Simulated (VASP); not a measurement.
# Ni (Fm-3m) in VASP: further runs

Ni is run at these levels: r2SCAN; tasks: single point.

Program: VASP 6.6.1. These are calculated values, not measurements. Logs are shortened: lines on timing, memory, paths and dates and some standing lists are left out, and cuts for length are marked.

## (1) The cell of the first run

Symmetry: Fm-3m, No. 225, cubic system. Conventional cell: a = 3.466 Å, b = 3.466 Å, c = 3.466 Å, α = 90.00°, β = 90.00°, γ = 90.00°. Ni (site symmetry m-3m) has 12 Ni at 2.45 Å within 3.2 Å.

## (2) Single point, r2SCAN

POSCAR reads:

```
Ni
1.0
    0.0000000000      1.7330608651      1.7330608651
    1.7330608651      0.0000000000      1.7330608651
    1.7330608651      1.7330608651      0.0000000000
Ni
1
Direct
    0.0000000000      0.0000000000      0.0000000000
```

INCAR.step1 reads:

```
PREC = Accurate
ENCUT = 520
ISMEAR = 1
SIGMA = 0.1
LREAL = F
LASPH = T
NELM = 100
NBANDS = 11
GGA = PE
ALGO = Normal
EDIFF = 1E-4
LWAVE = T
LCHARG = F
```

INCAR.step2 reads:

```
PREC = Accurate
ENCUT = 520
EDIFF = 1E-6
ISMEAR = 1
SIGMA = 0.1
LREAL = F
LASPH = T
NELM = 100
ALGO = Normal
ISIF = 2
LWAVE = F
LCHARG = F
METAGGA = R2SCAN
LMIXTAU = T
NBANDS = 11
ISTART = 1
```

KPOINTS reads:

```
regular mesh
0
Gamma
  15 15 15
```

Potentials or basis: VASP PAW PBE potentials, release 64 (Ni).

Command:

```
> cat potpaw_PBE.64/Ni/POTCAR > POTCAR
> cp INCAR.step1 INCAR
> mpirun -np 1 vasp_std > vasp.out
> cp INCAR.step2 INCAR
> mpirun -np 1 vasp_std > vasp.out
```

OUTCAR:

```text
PREC = Accurate
   ENCUT = 520
   EDIFF = 1E-6
   ISMEAR = 1
   LREAL = F
   LASPH = T
   NELM = 100
   ISIF = 2
   METAGGA = R2SCAN
   ISTART = 1

 ion  position               nearest neighbor table
   1  0.000  0.000  0.000-

  LATTYP: Found a face centered cubic cell.
 ALAT       =     3.4661217302

  Lattice vectors:

 A1 = (   0.0000000000,   1.7330608651,   1.7330608651)
 A2 = (   1.7330608651,   0.0000000000,   1.7330608651)
 A3 = (   1.7330608651,   1.7330608651,   0.0000000000)

Analysis of symmetry for initial positions (statically):
=====================================================================
 Subroutine PRICEL returns:
 Original cell was already a primitive cell.

 Routine SETGRP: Setting up the symmetry group for a
 face centered cubic supercell.

 Subroutine GETGRP returns: Found 48 space group operations
 (whereof 48 operations were pure point group operations)
 out of a pool of 48 trial point group operations.

The static configuration has the point symmetry O_h .

Analysis of symmetry for dynamics (positions and initial velocities):
=====================================================================
 Subroutine PRICEL returns:
 Original cell was already a primitive cell.

 Routine SETGRP: Setting up the symmetry group for a
 face centered cubic supercell.

 Subroutine GETGRP returns: Found 48 space group operations
 (whereof 48 operations were pure point group operations)
 out of a pool of 48 trial point group operations.

The dynamic configuration has the point symmetry O_h .

 Subroutine INISYM returns: Found 48 space group operations
 (whereof 48 operations are pure point group operations),
 and found     1 'primitive' translations

----------------------------------------------------------------------------------------

                                     Primitive cell

  volume of cell :      10.4105

  direct lattice vectors                    reciprocal lattice vectors
     0.000000000  1.733060865  1.733060865    -0.288506890  0.288506890  0.288506890
     1.733060865  0.000000000  1.733060865     0.288506890 -0.288506890  0.288506890
     1.733060865  1.733060865  0.000000000     0.288506890  0.288506890 -0.288506890

  length of vectors
     2.450918180  2.450918180  2.450918180     0.499708591  0.499708591  0.499708591

  position of ions in fractional coordinates (direct lattice)
     0.000000000  0.000000000  0.000000000

  ion indices of the primitive-cell ions
   primitive index   ion index
                 1           1

----------------------------------------------------------------------------------------

 KPOINTS: regular mesh

Automatic generation of k-mesh.
 Grid dimensions read from file:
 generate k-points for:   15   15   15

 Generating k-lattice:

  Cartesian coordinates                     Fractional coordinates (reciprocal lattice)
    -0.019233793  0.019233793  0.019233793     0.066666667  0.000000000  0.000000000
     0.019233793 -0.019233793  0.019233793     0.000000000  0.066666667  0.000000000
     0.019233793  0.019233793 -0.019233793     0.000000000  0.000000000  0.066666667

  Length of vectors
     0.033313906  0.033313906  0.033313906

  Shift w.r.t. Gamma in fractional coordinates (k-lattice)
     0.000000000  0.000000000  0.000000000

 Subroutine IBZKPT returns following result:
 ===========================================

 Found    120 irreducible k-points:

 Following reciprocal coordinates:
            Coordinates               Weight
  0.000000  0.000000  0.000000      1.000000
  0.066667  0.000000  0.000000      8.000000
  0.133333  0.000000  0.000000      8.000000
  0.200000  0.000000  0.000000      8.000000
  0.266667  0.000000  0.000000      8.000000
  0.333333  0.000000  0.000000      8.000000
[... 16 lines left out ...]
  0.133333  0.133333  0.000000      6.000000
  0.200000  0.133333  0.000000     24.000000
 [... further k-points ...]
   k-points           NKPTS =    120   k-points in BZ     NKDIM =    120   number of bands    NBANDS=     11
   number of dos      NEDOS =    301   number of ions     NIONS =      1
   total plane-waves  NPLWV =   5832
   dimension x,y,z NGX =    18 NGY =   18 NGZ =   18
   dimension x,y,z NGXF=    36 NGYF=   36 NGZF=   36
   ions per type =               1
   NGX,Y,Z   is equivalent  to a cutoff of  12.21, 12.21, 12.21 a.u.
   NGXF,Y,Z  is equivalent  to a cutoff of  24.42, 24.42, 24.42 a.u.
 SYSTEM =  unknown system
   PREC   = accura    normal or accurate (medium, high low for compatibility)
   ISTART =      1    job   : 0-new  1-cont  2-samecut
   ICHARG =      0    charge: 1-file 2-atom 10-const
   ISPIN  =      1    spin polarized calculation?
   LNONCOLLINEAR =      F non collinear calculations
   LSORBIT =      F    spin-orbit coupling
   LASPH  =      T    aspherical Exc in radial PAW
   ENCUT  =  520.0 eV  38.22 Ry    6.18 a.u.   4.56  4.56  4.56*2*pi/ulx,y,z
   NELM   =    100;   NELMIN=  2; NELMDL=  0     # of ELM steps
   EDIFF  = 0.1E-05   stopping-criterion for ELM
   LREAL  =      F    real-space projection
   EDIFFG = 0.1E-04   stopping-criterion for IOM
   NSW    =      0    number of steps for IOM
   IBRION =     -1    ionic relax: 0-MD 1-quasi-New 2-CG
   NFREE  =      0    steps in history (QN), initial steepest desc. (CG)
   ISIF   =      2    stress and relaxation
   ISYM   =      2    0-nonsym 1-usesym 2-fastsym
   POTIM  = 0.5000    time-step for ionic-motion
   TEBEG  =    0.0;   TEEND  =   0.0 temperature during run
   PSTRESS=    0.0 pullay stress
   NELECT =      10.0000    total number of electrons
   NUPDOWN=      -1.0000    fix difference up-down
   EMIN   =  10.00;   EMAX   =-10.00  energy-range for DOS
   EFERMI =   0.00;   METHOD = LEGACY
   ISMEAR =     1;   SIGMA  =   0.10  broadening in eV -4-tet -1-fermi 0-gaus
   EFERMI_NEDOS =   21; number of points for ismear=-14 and -15
   IALGO  =     38    algorithm
   IMIX   =      4    mixing-type and parameters
     AMIX     =   0.40;   BMIX     =  1.00
     AMIX_MAG =   1.60;   BMIX_MAG =  1.00
  volume/ion in A,a.u.               =      10.41        70.25
  Fermi-wavevector in a.u.,A,eV,Ry     =   1.615292  3.052459 35.499885  2.609168
  Thomas-Fermi vector in A             =   2.710063
   LORBIT       =      0    0 simple, 1 ext, 2 COOP (PROOUT), +10 PAW based schemes
   METAGGA = R2SCAN    functional components
   LHFCALC =     F    Hartree Fock is set to
   AEXX    =    0.0000 exact exchange contribution
   IVDW    =     0    specifies the selected vdW correction
   LEPSILON=     F    determine dielectric tensor
   LRPA    =     F    only Hartree local field effects (RPA)
 non-spin polarized calculation
 Methfessel and Paxton  Order N= 1 SIGMA  =   0.10
  energy-cutoff  :      520.00
  volume of cell :       10.41
 maximum number of plane-waves:       295
   NGX =  9   NGY =  9   NGZ =  9

 number of electron       9.9999995 magnetization

 Free energy of the ion-electron system (eV)
  ---------------------------------------------------
  ext. energy  EPLUGINS =         0.00000000
  ---------------------------------------------------
  free energy    TOTEN  =       -11.82944593 eV

  energy without entropy =      -11.82832327  energy(sigma->0) =      -11.82907171

 E-fermi :   9.5930     XC(G=0): -14.6563

 val. band max:        9.5798351298   @ k =  -0.4000   0.3333   0.0667
 cond. band min:       9.5961095629   @ k =   0.4667   0.1333   0.0000
 fundamental gap:      0.0162744330
 Fermi energy:         9.5929538903

 k-point     1 :       0.0000    0.0000    0.0000
  band No.  band energies     occupation
      1       0.1304      2.00000
      2       7.6125      2.00000
      3       7.6126      2.00000
      4       7.6126      2.00000
      5       8.7218      2.00000
      6       8.7219      2.00000
      7      34.7568      0.00000
      8      39.4306      0.00000
      9      39.4306      0.00000
     10      39.4308      0.00000
     11      42.3353      0.00000

 k-point     2 :       0.0667    0.0000    0.0000
  band No.  band energies     occupation
      1       0.3172      2.00000
      2       7.5591      2.00000
      3       7.6554      2.00000
      4       7.6554      2.00000
      5       8.7036      2.00000
      6       8.7036      2.00000
      7      34.1913      0.00000
      8      37.2928      0.00000
      9      38.9880      0.00000
     10      38.9882      0.00000
     11      42.9766      0.00000

 k-point     3 :       0.1333    0.0000    0.0000
  band No.  band energies     occupation
      1       0.8655      2.00000
      2       7.4195      2.00000
      3       7.7560      2.00000
      4       7.7560      2.00000
      5       8.6760      2.00000
      6       8.6761      2.00000
      7      31.5637      0.00000
      8      35.9927      0.00000
      9      38.2237      0.00000
     10      38.2238      0.00000
     11      43.5990      0.00000

 k-point     4 :       0.2000    0.0000    0.0000
  band No.  band energies     occupation
      1       1.7328      2.00000
      2       7.2571      2.00000
      3       7.8258      2.00000
      4       7.8259      2.00000
      5       8.7237      2.00000
      6       8.7238      2.00000
      7      28.0133      0.00000
      8      35.4396      0.00000
      9      37.5509      0.00000
     10      37.5510      0.00000
     11      43.7388      0.00000
[... 239 lines left out ...]
 k-point    22 :      -0.0667    0.0667    0.0000
  band No.  band energies     occupation
      1       0.6244      2.00000
      2       7.4634      2.00000
      3       7.7183      2.00000
      4       7.7349      2.00000
      5       8.6156      2.00000
      6       8.7447      2.00000
      7      33.2680      0.00000
      8      35.2393      0.00000
      9      37.9570      0.00000
     10      40.0976      0.00000
     11      42.5030      0.00000

 k-point    23 :       0.1333    0.1333    0.0000
  band No.  band energies     occupation
      1       1.1056      2.00000
      2       7.2483      2.00000
      3       7.8958      2.00000
      4       7.8958      2.00000
      5       8.4071      2.00000
      6       8.8477      2.00000
      7      33.3401      0.00000
      8      34.9702      0.00000
      9      34.9702      0.00000
     10      36.0032      0.00000
     11      43.6490      0.00000

 k-point    24 :       0.2000    0.1333    0.0000
  band No.  band energies     occupation
      1       1.7411      2.00000
      2       7.0678      2.00000
      3       7.9756      2.00000
      4       8.0297      2.00000
      5       8.3621      2.00000
      6       8.9207      2.00000
      7      30.8650      0.00000
      8      33.7914      0.00000
      9      33.8990      0.00000
     10      36.4333      0.00000
     11      41.8499      0.00000

 [... further k-points ...]
[... 5 lines left out ...]
  --------------------------------------------------------------------------------------
  -------------------------------------------------------------------------------------
  Total       -0.0058952     -0.0058952     -0.0058952      0.0000000      0.0000000      0.0000000
  in kB       -0.9072679     -0.9072679     -0.9072679      0.0000000      0.0000000      0.0000000
  external PRESSURE =      -0.9072679 kB  Pullay stress =       0.0000000 kB

 VOLUME and BASIS-vectors are now :
 -----------------------------------------------------------------------------
  energy-cutoff  :      520.00
  volume of cell :       10.41
      direct lattice vectors                 reciprocal lattice vectors
     0.000000000  1.733060865  1.733060865    -0.288506890  0.288506890  0.288506890
     1.733060865  0.000000000  1.733060865     0.288506890 -0.288506890  0.288506890
     1.733060865  1.733060865  0.000000000     0.288506890  0.288506890 -0.288506890

 POSITION                                       TOTAL-FORCE (eV/Angst)
 -----------------------------------------------------------------------------------
      0.00000      0.00000      0.00000        -0.000000     -0.000000      0.000000
 -----------------------------------------------------------------------------------
    total drift:                                0.000000      0.000000      0.000000

  FREE ENERGIE OF THE ION-ELECTRON SYSTEM (eV)
  ---------------------------------------------------
  free  energy   TOTEN  =       -11.8294459256 eV

  energy  without entropy=      -11.8283232709  energy(sigma->0) =      -11.82907171
```

It took 24 s on 1 thread of Intel Xeon 6975P-C (Granite Rapids), shared host; peak memory 0.12 GiB.

What came out:

* Free energy: -11.8294 eV
* Pressure: -0.1 GPa
* Band gap on the k mesh: zero (bands 5 and 6 overlap by 1.12 eV)

Caveat: the PAW data sets were made with another functional, which shifts forces and pressure a little; the run has no spin polarisation. Spin polarisation is off, so any magnetic state and its effect on volume and gap are missing.

## (3) Single point, r2SCAN

POSCAR is that of step 2.

INCAR.step1 reads:

```
  PREC = Accurate
  ENCUT = 520
  ISMEAR = 1
  SIGMA = 0.2
  LREAL = False
  LASPH = True
  NELM = 60
  NBANDS = 11
  GGA = PE
  ALGO = Normal
  EDIFF = 1E-4
  LWAVE = True
  LCHARG = False
```

INCAR.step2 reads:

```
  PREC = Accurate
  ENCUT = 520
  EDIFF = 1E-6
  ISMEAR = 1
  SIGMA = 0.2
  LREAL = False
  LASPH = True
  NELM = 60
  ALGO = Normal
  ISIF = 2
  LWAVE = False
  LCHARG = False
  METAGGA = R2SCAN
  LMIXTAU = True
  NBANDS = 11
  ISTART = 1
```

KPOINTS reads:

```
Automatic mesh
0
Gamma
  15 15 15
```

Potentials or basis: VASP PAW PBE potentials, release 64 (Ni).

Command:

```
> cat potpaw_PBE.64/Ni/POTCAR > POTCAR
> cp INCAR.step1 INCAR
> mpirun -np 1 vasp_std > vasp.out
> cp INCAR.step2 INCAR
> mpirun -np 1 vasp_std > vasp.out
```

Wall time 28 s (1 thread of Intel Xeon 6975P-C (Granite Rapids), shared host); peak memory 0.13 GiB.

Results (log left out):

- Free energy: -11.8317 eV
- Pressure: 0.0 GPa
- Band gap on the k mesh: zero (bands 5 and 6 overlap by 1.12 eV)

Levels at points of the mesh, in eV from the Fermi level:
```
           k point  band 1  band 2  band 3  band 4  band 5  band 6  band 7  band 8  band 9  band 10
(0.00, 0.00, 0.00)   -9.47   -1.99   -1.99   -1.99   -0.88   -0.88   25.15   29.83   29.83    29.83
```

Caveat: the PAW data sets were made with another functional, which shifts forces and pressure a little; the run has no spin polarisation.
